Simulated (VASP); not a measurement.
# Sb2Se3 (Pnma) in VASP: a series of runs

Sb2Se3 is run at these levels: PBE; tasks: electric field gradients.

All numbers are computed with VASP 6.6.1; they aren't measurements. Logs are shortened: lines on timing, memory, paths and dates and some standing lists are left out, and cuts for length are marked.

### Step 1. The cell of the first run

Symmetry: Pnma, No. 62, orthorhombic system. The conventional cell has a = 11.651 Å, b = 3.922 Å, c = 11.503 Å, α = 90.00°, β = 90.00°, γ = 90.00°. Sb (site symmetry m) has 7 Se at 2.68 to 3.63 Å within 3.7 Å. Within 3.5 Å of Sb (site symmetry m) lie 7 Se at 2.60 to 3.42 Å. Se (site symmetry m) has 5 Sb at 2.60 to 3.14 Å within 3.4 Å. Se (site symmetry m) has 5 Sb at 2.68 to 3.42 Å and 8 Se at 3.38 to 3.92 Å within 4.0 Å. Within 4.0 Å of Se (site symmetry m) lie 4 Sb at 2.68 to 3.63 Å and 9 Se at 3.38 to 3.92 Å.

### Step 2. Electric field gradients, PBE (26.28 Å³/atom)

File INCAR:

```
SYSTEM = Sb2Se3
PREC     = Accurate       ! precision mode
ENCUT    = 520            ! plane-wave cutoff, eV
EDIFF    = 1E-8           ! SCF threshold, eV
ISMEAR   = -1             ! smearing method
SIGMA    = 0.02           ! smearing width, eV
LREAL    = Auto         
LASPH    = .TRUE.         ! aspherical terms in the spheres
NELM     = 60             ! most SCF steps
ALGO     = Normal         ! electronic algorithm
ISIF     = 2              ! what is computed and relaxed
LWAVE    = .FALSE.        ! write WAVECAR
LCHARG   = .FALSE.        ! write CHGCAR
GGA      = PE             ! functional
LEFG     = .TRUE.       
NBANDS   = 72             ! bands
```

File KPOINTS:

```
Automatic mesh
0
G
  3 7 3
  0 0 0
```

File POSCAR:

```
Sb2Se3
1.0
   11.6511029822      0.0000000000      0.0000000000
    0.0000000000      3.9219770616      0.0000000000
    0.0000000000      0.0000000000     11.5026182373
Sb Se
8 12
Direct
    0.0255713832      0.2500000000      0.3283515962
    0.9744286168      0.7500000000      0.6716484038
    0.4744286168      0.7500000000      0.8283515962
    0.5255713832      0.2500000000      0.1716484038
    0.1487816596      0.7500000000      0.0390513175
    0.8512183404      0.2500000000      0.9609486825
    0.3512183404      0.2500000000      0.5390513175
    0.6487816596      0.7500000000      0.4609486825
    0.0553799225      0.2500000000      0.8689416151
    0.9446200775      0.7500000000      0.1310583849
    0.4446200775      0.7500000000      0.3689416151
    0.5553799225      0.2500000000      0.6310583849
    0.1289032047      0.7500000000      0.4474976074
    0.8710967953      0.2500000000      0.5525023926
    0.3710967953      0.2500000000      0.9474976074
    0.6289032047      0.7500000000      0.0525023926
    0.2151607997      0.2500000000      0.1957504168
    0.7848392003      0.7500000000      0.8042495832
    0.2848392003      0.7500000000      0.6957504168
    0.7151607997      0.2500000000      0.3042495832
```

Potentials or basis: VASP PAW PBE potentials, release 64 (Sb, Se).

On the command line:

```bash
$ cat potpaw_PBE.64/Sb/POTCAR potpaw_PBE.64/Se/POTCAR > POTCAR
$ mpirun -np 1 vasp_std > vasp.out
```

OUTCAR:

```text
SYSTEM = Sb2Se3
   PREC = Accurate
   ENCUT = 520
   EDIFF = 1E-8
   ISMEAR = -1
   LREAL = Auto
   LASPH = .TRUE.
   NELM = 60
   ISIF = 2
   GGA = PE

 ion  position               nearest neighbor table
   1  0.026  0.250  0.328-  13 2.68  13 2.68  17 2.68  10 3.14  10 3.14  14 3.14
   2  0.974  0.750  0.672-  14 2.68  14 2.68  18 2.68   9 3.14   9 3.14  13 3.14
   3  0.474  0.750  0.828-  15 2.68  15 2.68  19 2.68  12 3.14  12 3.14  16 3.14
   4  0.526  0.250  0.172-  16 2.68  16 2.68  20 2.68  11 3.14  11 3.14  15 3.14
   5  0.149  0.750  0.039-  10 2.60  17 2.77  17 2.77   9 2.98   9 2.98
   6  0.851  0.250  0.961-   9 2.60  18 2.77  18 2.77  10 2.98  10 2.98
   7  0.351  0.250  0.539-  12 2.60  19 2.77  19 2.77  11 2.98  11 2.98
   8  0.649  0.750  0.461-  11 2.60  20 2.77  20 2.77  12 2.98  12 2.98
   9  0.055  0.250  0.869-   6 2.60   5 2.98   5 2.98   2 3.14   2 3.14
  10  0.945  0.750  0.131-   5 2.60   6 2.98   6 2.98   1 3.14   1 3.14
  11  0.445  0.750  0.369-   8 2.60   7 2.98   7 2.98   4 3.14   4 3.14
  12  0.555  0.250  0.631-   7 2.60   8 2.98   8 2.98   3 3.14   3 3.14
  13  0.129  0.750  0.447-   1 2.68   1 2.68   2 3.14
  14  0.871  0.250  0.553-   2 2.68   2 2.68   1 3.14
  15  0.371  0.250  0.947-   3 2.68   3 2.68   4 3.14
  16  0.629  0.750  0.053-   4 2.68   4 2.68   3 3.14
  17  0.215  0.250  0.196-   1 2.68   5 2.77   5 2.77
  18  0.785  0.750  0.804-   2 2.68   6 2.77   6 2.77
  19  0.285  0.750  0.696-   3 2.68   7 2.77   7 2.77
  20  0.715  0.250  0.304-   4 2.68   8 2.77   8 2.77

  LATTYP: Found a simple orthorhombic cell.
 ALAT       =     3.9219770616
 B/A-ratio  =     2.9328621908
 C/A-ratio  =     2.9707218577

  Lattice vectors:

 A1 = (   0.0000000000,   3.9219770616,   0.0000000000)
 A2 = (   0.0000000000,   0.0000000000,  11.5026182373)
 A3 = (  11.6511029822,   0.0000000000,   0.0000000000)

Analysis of symmetry for initial positions (statically):
=====================================================================
 Subroutine PRICEL returns:
 Original cell was already a primitive cell.

 Routine SETGRP: Setting up the symmetry group for a
 simple orthorhombic supercell.

 Subroutine GETGRP returns: Found  8 space group operations
 (whereof  2 operations were pure point group operations)
 out of a pool of  8 trial point group operations.

The static configuration has the point symmetry S_2 .
 The point group associated with its full space group is D_2h.

Analysis of symmetry for dynamics (positions and initial velocities):
=====================================================================
 Subroutine PRICEL returns:
 Original cell was already a primitive cell.

 Routine SETGRP: Setting up the symmetry group for a
 simple orthorhombic supercell.

 Subroutine GETGRP returns: Found  8 space group operations
 (whereof  2 operations were pure point group operations)
 out of a pool of  8 trial point group operations.

The dynamic configuration has the point symmetry S_2 .
 The point group associated with its full space group is D_2h.

 Subroutine INISYM returns: Found  8 space group operations
 (whereof  2 operations are pure point group operations),
 and found     1 'primitive' translations

----------------------------------------------------------------------------------------

                                     Primitive cell

  volume of cell :     525.6163

  direct lattice vectors                    reciprocal lattice vectors
    11.651102982  0.000000000  0.000000000     0.085828784  0.000000000  0.000000000
     0.000000000  3.921977062  0.000000000     0.000000000  0.254973444  0.000000000
     0.000000000  0.000000000 11.502618237     0.000000000  0.000000000  0.086936729

  length of vectors
[... 110 lines left out ...]
   LREAL  =      T    real-space projection
   EDIFFG = 0.1E-06   stopping-criterion for IOM
   NSW    =      0    number of steps for IOM
   IBRION =     -1    ionic relax: 0-MD 1-quasi-New 2-CG
   NFREE  =      0    steps in history (QN), initial steepest desc. (CG)
   ISIF   =      2    stress and relaxation
   ISYM   =      2    0-nonsym 1-usesym 2-fastsym
   POTIM  = 0.5000    time-step for ionic-motion
   TEBEG  =    0.0;   TEEND  =   0.0 temperature during run
   PSTRESS=    0.0 pullay stress
   NELECT =     112.0000    total number of electrons
   NUPDOWN=      -1.0000    fix difference up-down
   EMIN   =  10.00;   EMAX   =-10.00  energy-range for DOS
   EFERMI =   0.00;   METHOD = LEGACY
   ISMEAR =    -1;   SIGMA  =   0.02  broadening in eV -4-tet -1-fermi 0-gaus
   EFERMI_NEDOS =   21; number of points for ismear=-14 and -15
   IALGO  =     38    algorithm
   IMIX   =      4    mixing-type and parameters
     AMIX     =   0.40;   BMIX     =  1.00
     AMIX_MAG =   1.60;   BMIX_MAG =  1.00
  volume/ion in A,a.u.               =      26.28       177.35
  Fermi-wavevector in a.u.,A,eV,Ry     =   0.977818  1.847808 13.008904  0.956128
  Thomas-Fermi vector in A             =   2.108545
   LORBIT       =      0    0 simple, 1 ext, 2 COOP (PROOUT), +10 PAW based schemes
   GGA     = PE    functional components
   LHFCALC =     F    Hartree Fock is set to
   AEXX    =    0.0000 exact exchange contribution
   IVDW    =     0    specifies the selected vdW correction
   LEPSILON=     F    determine dielectric tensor
   LRPA    =     F    only Hartree local field effects (RPA)
 non-spin polarized calculation
  energy-cutoff  :      520.00
  volume of cell :      525.62
 maximum number of plane-waves:     14195
 NGX is ok and might be reduce to    90
   NGX = 43   NGY = 15   NGZ = 43

 number of electron     111.9999999 magnetization

 Free energy of the ion-electron system (eV)
  ---------------------------------------------------
  ext. energy  EPLUGINS =         0.00000000
  ---------------------------------------------------
  free energy    TOTEN  =       -79.85346517 eV

  energy without entropy =      -79.85346517  energy(sigma->0) =      -79.85346517

 E-fermi :   5.4868     XC(G=0):  -9.5019

 val. band max:        5.0242376846   @ k =   0.3333   0.0000   0.0000
 cond. band min:       5.9425899000   @ k =   0.3333   0.2857   0.0000
 fundamental gap:      0.9183522153
 Fermi energy:         5.4867876581

 k-point     1 :       0.0000    0.0000    0.0000
  band No.  band energies     occupation
      1      -9.3891      2.00000
      2      -9.0186      2.00000
      3      -8.7346      2.00000
      4      -8.6210      2.00000
      5      -8.5811      2.00000
      6      -8.2891      2.00000
[... 1125 lines left out ...]
     67       7.9533      0.00000
     68       8.0409      0.00000
 [bands above 68 left out]

------------------------ aborting loop because EDIFF is reached ----------------------------------------

  FORCE on cell =-STRESS in cart. coord.  units (eV):
  Direction    XX          YY          ZZ          XY          YZ          ZX
  --------------------------------------------------------------------------------------
  -------------------------------------------------------------------------------------
  Total       13.2172880     14.4889841     11.3105293      0.0000000     -0.0000000      0.0000000
  in kB       40.2887822     44.1651512     34.4766226      0.0000000     -0.0000000      0.0000000
  external PRESSURE =      39.6435187 kB  Pullay stress =       0.0000000 kB

 VOLUME and BASIS-vectors are now :
 -----------------------------------------------------------------------------
  energy-cutoff  :      520.00
  volume of cell :      525.62
      direct lattice vectors                 reciprocal lattice vectors
    11.651102982  0.000000000  0.000000000     0.085828784  0.000000000  0.000000000
     0.000000000  3.921977062  0.000000000     0.000000000  0.254973444  0.000000000
     0.000000000  0.000000000 11.502618237     0.000000000  0.000000000  0.086936729

 POSITION                                       TOTAL-FORCE (eV/Angst)
 -----------------------------------------------------------------------------------
      0.29793      0.98049      3.77690        -0.261536     -0.000000     -0.073639
     11.35317      2.94148      7.72572         0.261536      0.000000      0.073639
      5.52762      2.94148      9.52821         0.261536     -0.000000     -0.073639
      6.12349      0.98049      1.97441        -0.261536      0.000000      0.073639
      1.73347      2.94148      0.44919         0.198386      0.000000     -0.194991
      9.91763      0.98049     11.05343        -0.198386      0.000000      0.194991
[... 12 lines left out ...]
      3.31869      2.94148      8.00295        -0.217678      0.000000      0.117607
      8.33241      0.98049      3.49967         0.217678      0.000000     -0.117607
 -----------------------------------------------------------------------------------
    total drift:                               -0.000000     -0.000000      0.000000

  FREE ENERGIE OF THE ION-ELECTRON SYSTEM (eV)
  ---------------------------------------------------
  free  energy   TOTEN  =       -79.8534651745 eV

  energy  without entropy=      -79.8534651745  energy(sigma->0) =      -79.85346517

 Electric field gradients (V/A^2)
---------------------------------------------------------------------
 ion       V_xx      V_yy      V_zz      V_xy      V_xz      V_yz
---------------------------------------------------------------------
   1     -95.757    21.664    74.093    -0.000   -28.154    -0.000
   2     -95.757    21.664    74.093     0.000   -28.154    -0.000
   3     -95.757    21.664    74.093    -0.000    28.154    -0.000
   4     -95.757    21.664    74.093     0.000    28.154     0.000
   5     -51.271    64.822   -13.551     0.000   101.104    -0.000
   6     -51.271    64.822   -13.551    -0.000   101.104    -0.000
[... 12 lines left out ...]
  19     -29.268   -14.745    44.013    -0.000    51.879     0.000
  20     -29.268   -14.745    44.013    -0.000    51.879    -0.000
---------------------------------------------------------------------

 Electric field gradients after diagonalization (V/A^2)
 (convention: |V_zz| > |V_xx| > |V_yy|)
----------------------------------------------------------------------
 ion       V_xx      V_yy      V_zz     asymmetry (V_yy - V_xx)/ V_zz
----------------------------------------------------------------------
   1      78.638    21.664  -100.302       0.568
   2      78.638    21.664  -100.302       0.568
   3      78.638    21.664  -100.302       0.568
   4      78.638    21.664  -100.302       0.568
   5      70.437    64.822  -135.259       0.042
   6      70.437    64.822  -135.259       0.042
[... 12 lines left out ...]
  19     -56.141   -14.745    70.886       0.584
  20     -56.141   -14.745    70.886       0.584
----------------------------------------------------------------------

           NMR quadrupolar parameters

 Cq : quadrupolar parameter    Cq=e*Q*V_zz/h
 eta: asymmetry parameters     (V_yy - V_xx)/ V_zz
 Q  : nuclear electric quadrupole moment in mb (millibarn)
----------------------------------------------------------------------
 ion       Cq(MHz)       eta       Q (mb)
----------------------------------------------------------------------
   1      -0.243       0.568       1.000
   2      -0.243       0.568       1.000
   3      -0.243       0.568       1.000
   4      -0.243       0.568       1.000
   5      -0.327       0.042       1.000
   6      -0.327       0.042       1.000
[... 12 lines left out ...]
  19       0.171       0.584       1.000
  20       0.171       0.584       1.000
----------------------------------------------------------------------
```

Run time: 15 min. Hardware: 1 thread of Intel Xeon Platinum 8488C (Sapphire Rapids), shared host; peak memory 0.73 GiB.

What came out:

```
Free energy                             : -79.8535 eV
Pressure                                : 4.0 GPa
Largest force                           : 0.278 eV/Å
Band gap on the k mesh                  : 0.92 eV (least direct gap 1.02 eV)
Largest electric field gradient by atom : Sb -100.3, -135.3 (each value once); Se -141.6, -250.4, +70.9 (each value once) V/Å²
```

Forces on the atoms (eV/Å):
```
Sb  -0.262  0.000 -0.074
Sb   0.262  0.000  0.074
Sb   0.262  0.000 -0.074
Sb  -0.262  0.000  0.074
Sb   0.198  0.000 -0.195
Sb  -0.198  0.000  0.195
Sb  -0.198  0.000 -0.195
Sb   0.198  0.000  0.195
Se   0.188  0.000 -0.136
Se  -0.188  0.000  0.136
Se  -0.188  0.000 -0.136
Se   0.188  0.000  0.136
Se   0.190  0.000  0.127
Se  -0.190  0.000 -0.127
Se  -0.190  0.000  0.127
Se   0.190  0.000 -0.127
Se   0.218  0.000  0.118
Se  -0.218  0.000 -0.118
Se  -0.218  0.000  0.118
Se   0.218  0.000 -0.118
```

Stress tensor (GPa, compression positive):
```
4.03 0.00 0.00
0.00 4.42 0.00
0.00 0.00 3.45
```

Levels at points of the mesh, in eV from the valence-band top:
```tsv
k point	band 54	band 55	band 56	band 57	band 58	band 59
(0.00, 0.00, 0.00)	-0.20	-0.14	-0.05	1.03	1.23	1.32
```

Electric field gradients, principal values (V/Å²):
```csv
atom,least,middle,greatest (by size)
1 Sb,21.664,78.638,-100.302
2 Sb,21.664,78.638,-100.302
3 Sb,21.664,78.638,-100.302
4 Sb,21.664,78.638,-100.302
5 Sb,64.822,70.437,-135.259
6 Sb,64.822,70.437,-135.259
7 Sb,64.822,70.437,-135.259
8 Sb,64.822,70.437,-135.259
9 Se,0.321,141.295,-141.615
10 Se,0.321,141.295,-141.615
11 Se,0.321,141.295,-141.615
12 Se,0.321,141.295,-141.615
13 Se,108.285,142.115,-250.399
14 Se,108.285,142.115,-250.399
15 Se,108.285,142.115,-250.399
16 Se,108.285,142.115,-250.399
17 Se,-14.745,-56.141,70.886
18 Se,-14.745,-56.141,70.886
19 Se,-14.745,-56.141,70.886
20 Se,-14.745,-56.141,70.886
```

Caveat: the cell stands under pressure; without QUAD_EFG the Cq values of the log hold for a quadrupole moment of 1 mb, not for the nuclei; spin-orbit coupling is left out, which moves the levels of the heavy elements. A k mesh can miss the band edges.

(Part 1 of 2 ends here.)
